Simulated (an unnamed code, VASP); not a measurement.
HfS4: VASP beside the unnamed code

The input INCAR:

```
SYSTEM = HfS4
PREC = Accurate
ENCUT = 600
EDIFF = 1E-6
ISMEAR = 0
SIGMA = 0.1
LREAL = .False.
LASPH = .True.
NELM = 60
ALGO = Normal
ISIF = 3
LWAVE = .False.
LCHARG = .False.
GGA = PE
IBRION = 2
NSW = 90
EDIFFG = -0.04
```

File KPOINTS:

```
Automatic mesh
0
Gamma
  6 6 6
  0 0 0
```

The input POSCAR:

```
HfS4
1.0
   -3.4169715200      3.4169715200      2.1436316000
    3.4169715200     -3.4169715200      2.1436316000
    3.4169715200      3.4169715200     -2.1436316000
Hf S
1 4
Direct
    0.0000000000      0.0000000000      0.0000000000
    0.4000000100      0.2000000100      0.6000000200
    0.2000000100      0.5999999900      0.8000000000
    0.5999999900      0.7999999900      0.3999999800
    0.7999999900      0.4000000100      0.2000000000
```

Input for the unnamed code:

```yaml
crystal:
  lattice:
    - [-3.41697152, 3.41697152, 2.1436316]
    - [3.41697152, -3.41697152, 2.1436316]
    - [3.41697152, 3.41697152, -2.1436316]
  atoms:
    - { symbol: Hf, position: [0.0, 0.0, 0.0] }
    - { symbol: S, position: [0.40000001, 0.20000001, 0.60000002] }
    - { symbol: S, position: [0.20000001, 0.59999999, 0.8] }
    - { symbol: S, position: [0.59999999, 0.79999999, 0.39999998] }
    - { symbol: S, position: [0.79999999, 0.40000001, 0.2] }
basis:
  ecutwfc: 420
kpoints:
  mp_grid: { grid: [6, 6, 6] }
hamiltonian:
  xc: pbe
scf:
  occupations: { method: gaussian, width: 0.1 }
  lower_state_search: "off"
output:
  forces: true
  stress: true
  eigenvalues: true
relax:
  adjacent_minimum: "off"
  f_tol: 0.04
  max_steps: 70
  cell: { stress_tol: 0.4 }
```

Change from the starting cell: species swapped into the HoAu4 type (I4/m, No. 87).

Alike in both runs: task relaxation of cell and atoms; functional PBE; k mesh 6 × 6 × 6; occupations gaussian, width 0.1 eV; no spin polarisation.

```csv
,VASP,unnamed code
version,VASP 6.6.1,unnamed code
potentials or method,"VASP PAW PBE potentials, release 64 (Hf_pv, S), cutoff 600 eV","scalar-relativistic, plane waves, PAW"
valence electrons in the cell,34,50
```

VASP gave:

```
gap on the k mesh at the Fermi level, each at its own relaxed structure (eV) : none
relaxed volume (Å³/atom)                                                     : 16.74
relaxed cell length with the largest relative difference (Å)                 : 4.908
```

Question: What did the unnamed code give for the same quantities?

Answer: gap on the k mesh at the Fermi level, each at its own relaxed structure (eV): none; relaxed volume (Å³/atom): 16.71; relaxed cell length with the largest relative difference (Å): 4.891.

A gap of «none» marks a metal or a gap that the smearing closes. VASP's potentials hold 34 valence electrons a cell and the unnamed code's 50, so a difference there can come from the potentials and not from the codes.

Spin-orbit coupling is off throughout. Noted on VASP's run: the volume moved by over 15 %.

Run times:

|  | VASP | unnamed code |
| --- | --- | --- |
| wall time | not given | 98 s |
| run on | 1 core | 1 thread |
| processor | Intel Xeon 6975P-C (Granite Rapids) | Intel Xeon Platinum 8259CL (Skylake/Cascade Lake) |
| launch command | `mpirun -np 1 vasp_std > vasp.out` | `dft run input.yaml --threads 1 --pin off --max-ram 2560MiB --backend cpu --events-out ev --progress --plain --runs-dir out` |

Each run was timed once on a shared host, so it is rough. The unnamed code's time covers its whole relaxation, of 10 steps. The unnamed code was a development build.
